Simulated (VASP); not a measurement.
# SiGe3 (Pm-3m) in VASP: single point with PBE

Aim: the single point of SiGe3 with PBE.

Program: VASP 6.6.1. These are calculated values, not measurements. Logs are shortened: lines on timing, memory, paths and dates and some standing lists are left out, and cuts for length are marked.

## Step 1: The cell of the first run

The structure is cubic, space group Pm-3m (No. 221). Conventional cell: a = 4.195 Å, b = 4.195 Å, c = 4.195 Å, α = 90.00°, β = 90.00°, γ = 90.00°. Si (site symmetry m-3m) has 12 Ge at 2.97 Å within 3.9 Å. Within 3.9 Å of Ge (site symmetry 4/mmm) lie 4 Si at 2.97 Å and 8 Ge at 2.97 Å.

## Step 2: Single point, PBE

Contents of INCAR:

```
SYSTEM = SiGe3
PREC     = Accurate       ! precision mode
ENCUT    = 500            ! plane-wave cutoff, eV
EDIFF    = 1E-6           ! SCF threshold, eV
ISMEAR   = 0              ! smearing method
SIGMA    = 0.2            ! smearing width, eV
LREAL    = .FALSE.        ! projectors in reciprocal space
LASPH    = .TRUE.         ! aspherical terms in the spheres
NELM     = 120            ! most SCF steps
ALGO     = Normal         ! electronic algorithm
ISIF     = 2              ! what is computed and relaxed
LWAVE    = .FALSE.        ! write WAVECAR
LCHARG   = .TRUE.         ! write CHGCAR
GGA      = PE             ! functional
LELF     = .TRUE.         ! ELF
LVHAR    = .TRUE.       
NBANDS   = 31             ! bands
GGA_COMPAT= .FALSE.
```

Contents of KPOINTS:

```
regular mesh
0
G
  5 5 5
  0 0 0
```

Contents of POSCAR:

```
SiGe3
1.0
    4.1953935231      0.0000000000      0.0000000000
    0.0000000000      4.1953935231      0.0000000000
    0.0000000000      0.0000000000      4.1953935231
Si Ge
1 3
Direct
    0.0000000000      0.0000000000      0.0000000000
    0.0000000000      0.5000000000      0.5000000000
    0.5000000000      0.0000000000      0.5000000000
    0.5000000000      0.5000000000      0.0000000000
```

Potentials or basis: VASP PAW PBE potentials, release 64 (Si, Ge_d).

On the command line:

```sh
$ cat potpaw_PBE.64/Si/POTCAR potpaw_PBE.64/Ge_d/POTCAR > POTCAR
$ mpirun -np 1 vasp_std > vasp.out
```

OUTCAR:

```text
SYSTEM = SiGe3
   PREC = Accurate
   ENCUT = 500
   EDIFF = 1E-6
   ISMEAR = 0
   LREAL = .FALSE.
   LASPH = .TRUE.
   NELM = 120
   ISIF = 2
   GGA = PE

 ion  position               nearest neighbor table
   1  0.000  0.000  0.000-   2 2.97   3 2.97   4 2.97   2 2.97   3 2.97   2 2.97   4 2.97   2 2.97
                             3 2.97   4 2.97   3 2.97   4 2.97
   2  0.000  0.500  0.500-   1 2.97   1 2.97   1 2.97   1 2.97
   3  0.500  0.000  0.500-   1 2.97   1 2.97   1 2.97   1 2.97
   4  0.500  0.500  0.000-   1 2.97   1 2.97   1 2.97   1 2.97

  LATTYP: Found a simple cubic cell.
 ALAT       =     4.1953935231

  Lattice vectors:

 A1 = (   4.1953935231,   0.0000000000,   0.0000000000)
 A2 = (   0.0000000000,   4.1953935231,   0.0000000000)
 A3 = (   0.0000000000,   0.0000000000,   4.1953935231)

Analysis of symmetry for initial positions (statically):
=====================================================================
 Subroutine PRICEL returns:
 Original cell was already a primitive cell.

 Routine SETGRP: Setting up the symmetry group for a
 simple cubic supercell.

 Subroutine GETGRP returns: Found 48 space group operations
 (whereof 48 operations were pure point group operations)
 out of a pool of 48 trial point group operations.

The static configuration has the point symmetry O_h .

Analysis of symmetry for dynamics (positions and initial velocities):
=====================================================================
 Subroutine PRICEL returns:
 Original cell was already a primitive cell.

 Routine SETGRP: Setting up the symmetry group for a
 simple cubic supercell.

 Subroutine GETGRP returns: Found 48 space group operations
 (whereof 48 operations were pure point group operations)
 out of a pool of 48 trial point group operations.

The dynamic configuration has the point symmetry O_h .

 Subroutine INISYM returns: Found 48 space group operations
 (whereof 48 operations are pure point group operations),
 and found     1 'primitive' translations

----------------------------------------------------------------------------------------

                                     Primitive cell

  volume of cell :      73.8445

  direct lattice vectors                    reciprocal lattice vectors
     4.195393523  0.000000000  0.000000000     0.238356663  0.000000000  0.000000000
     0.000000000  4.195393523  0.000000000     0.000000000  0.238356663  0.000000000
     0.000000000  0.000000000  4.195393523     0.000000000  0.000000000  0.238356663

  length of vectors
[... 72 lines left out ...]
   LREAL  =      F    real-space projection
   EDIFFG = 0.1E-04   stopping-criterion for IOM
   NSW    =      0    number of steps for IOM
   IBRION =     -1    ionic relax: 0-MD 1-quasi-New 2-CG
   NFREE  =      0    steps in history (QN), initial steepest desc. (CG)
   ISIF   =      2    stress and relaxation
   ISYM   =      2    0-nonsym 1-usesym 2-fastsym
   POTIM  = 0.5000    time-step for ionic-motion
   TEBEG  =    0.0;   TEEND  =   0.0 temperature during run
   PSTRESS=    0.0 pullay stress
   NELECT =      46.0000    total number of electrons
   NUPDOWN=      -1.0000    fix difference up-down
   EMIN   =  10.00;   EMAX   =-10.00  energy-range for DOS
   EFERMI =   0.00;   METHOD = LEGACY
   ISMEAR =     0;   SIGMA  =   0.20  broadening in eV -4-tet -1-fermi 0-gaus
   EFERMI_NEDOS =   21; number of points for ismear=-14 and -15
   IALGO  =     38    algorithm
   IMIX   =      4    mixing-type and parameters
     AMIX     =   0.40;   BMIX     =  1.00
     AMIX_MAG =   1.60;   BMIX_MAG =  1.00
  volume/ion in A,a.u.               =      18.46       124.58
  Fermi-wavevector in a.u.,A,eV,Ry     =   1.398153  2.642126 26.597106  1.954832
  Thomas-Fermi vector in A             =   2.521339
   LORBIT       =      0    0 simple, 1 ext, 2 COOP (PROOUT), +10 PAW based schemes
   GGA     = PE    functional components
   LHFCALC =     F    Hartree Fock is set to
   AEXX    =    0.0000 exact exchange contribution
   IVDW    =     0    specifies the selected vdW correction
   LEPSILON=     F    determine dielectric tensor
   LRPA    =     F    only Hartree local field effects (RPA)
 non-spin polarized calculation
 Gauss-broadening in eV      SIGMA  =   0.20
  energy-cutoff  :      500.00
  volume of cell :       73.84
 maximum number of plane-waves:      1887
 NGX is ok and might be reduce to    32

 number of electron      46.0000076 magnetization

 Free energy of the ion-electron system (eV)
  ---------------------------------------------------
  ext. energy  EPLUGINS =         0.00000000
  ---------------------------------------------------
  free energy    TOTEN  =       -17.30854411 eV

  energy without entropy =      -17.26711354  energy(sigma->0) =      -17.28782882

 E-fermi :   7.2047     XC(G=0): -11.1156

 val. band max:        7.1989509633   @ k =   0.4000   0.4000   0.0000
 cond. band min:       7.2581890875   @ k =   0.2000   0.2000   0.2000
 fundamental gap:      0.0592381242
 Fermi energy:         7.2046893914

 k-point     1 :       0.0000    0.0000    0.0000
  band No.  band energies     occupation
      1     -17.7069      2.00000
      2     -17.7069      2.00000
      3     -17.7069      2.00000
      4     -17.6962      2.00000
      5     -17.6531      2.00000
      6     -17.6531      2.00000
[... 329 lines left out ...]
     30      14.1498      0.00000
     31      14.1498      0.00000

------------------------ aborting loop because EDIFF is reached ----------------------------------------

  FORCE on cell =-STRESS in cart. coord.  units (eV):
  Direction    XX          YY          ZZ          XY          YZ          ZX
  --------------------------------------------------------------------------------------
  -------------------------------------------------------------------------------------
  Total       -0.1815953     -0.1815953     -0.1815953      0.0000000     -0.0000000      0.0000000
  in kB       -3.9400071     -3.9400071     -3.9400071      0.0000000     -0.0000000      0.0000000
  external PRESSURE =      -3.9400071 kB  Pullay stress =       0.0000000 kB

 VOLUME and BASIS-vectors are now :
 -----------------------------------------------------------------------------
  energy-cutoff  :      500.00
  volume of cell :       73.84
      direct lattice vectors                 reciprocal lattice vectors
     4.195393523  0.000000000  0.000000000     0.238356663  0.000000000  0.000000000
     0.000000000  4.195393523  0.000000000     0.000000000  0.238356663  0.000000000
     0.000000000  0.000000000  4.195393523     0.000000000  0.000000000  0.238356663

 POSITION                                       TOTAL-FORCE (eV/Angst)
 -----------------------------------------------------------------------------------
      0.00000      0.00000      0.00000         0.000000      0.000000      0.000000
      0.00000      2.09770      2.09770         0.000000      0.000000      0.000000
      2.09770      0.00000      2.09770         0.000000      0.000000      0.000000
      2.09770      2.09770      0.00000         0.000000      0.000000      0.000000
 -----------------------------------------------------------------------------------
    total drift:                                0.000000     -0.000000     -0.000000

  FREE ENERGIE OF THE ION-ELECTRON SYSTEM (eV)
  ---------------------------------------------------
  free  energy   TOTEN  =       -17.3085441071 eV

  energy  without entropy=      -17.2671135397  energy(sigma->0) =      -17.28782882
```

OSZICAR:

```text
N       E                     dE             d eps       ncg     rms          rms(c)
DAV:   1     0.366020232513E+03    0.36602E+03   -0.21857E+04   731   0.378E+03
DAV:   2     0.472269975338E+02   -0.31879E+03   -0.30727E+03   620   0.765E+02
DAV:   3    -0.142941661436E+02   -0.61521E+02   -0.59607E+02   732   0.182E+02
DAV:   4    -0.173015376469E+02   -0.30074E+01   -0.29994E+01   733   0.460E+01
DAV:   5    -0.173664746565E+02   -0.64937E-01   -0.64912E-01   720   0.769E+00    0.260E+00
DAV:   6    -0.173261767852E+02    0.40298E-01   -0.59003E-02   814   0.258E+00    0.142E+00
DAV:   7    -0.173093570685E+02    0.16820E-01   -0.25975E-02   799   0.146E+00    0.199E-01
DAV:   8    -0.173085530819E+02    0.80399E-03   -0.19581E-03   750   0.520E-01    0.675E-02
DAV:   9    -0.173085363662E+02    0.16716E-04   -0.17091E-04   729   0.170E-01    0.338E-02
DAV:  10    -0.173085445780E+02   -0.82118E-05   -0.11943E-05   710   0.278E-02    0.264E-03
DAV:  11    -0.173085441071E+02    0.47091E-06   -0.11841E-06   485   0.140E-02
   1 F= -.17308544E+02 E0= -.17287829E+02  d E =-.414306E-01
```

stdout:

```text
POSCAR found type information on POSCAR SiGe
 POSCAR found :  2 types and       4 ions
 scaLAPACK will be used
 LDA part: xc-table for (Slater+PW92), standard interpolation
 POSCAR, INCAR and KPOINTS ok, starting setup
 FFT: planning ... GRIDC
 FFT: planning ... GRID_SOFT
 FFT: planning ... GRID
 WAVECAR not read
 entering main loop
```

Wall time 17 s (1 thread of Intel Xeon (Emerald Rapids), shared host); peak memory 0.18 GiB.

What came out:

```
Free energy            : -17.3085 eV
Pressure               : -0.4 GPa
Band gap on the k mesh : zero (bands 23 and 24 overlap by 2.86 eV)
```

Levels at points of the mesh, in eV from the Fermi level:
| k point | band 20 | band 21 | band 22 | band 23 | band 24 | band 25 | band 26 | band 27 |
| --- | --- | --- | --- | --- | --- | --- | --- | --- |
| (0.00, 0.00, 0.00) | -4.46 | -4.46 | -4.46 | 2.43 | 2.43 | 2.43 | 2.65 | 2.65 |

The gap in the log of VASP goes by the Fermi energy; the results here count the filled bands.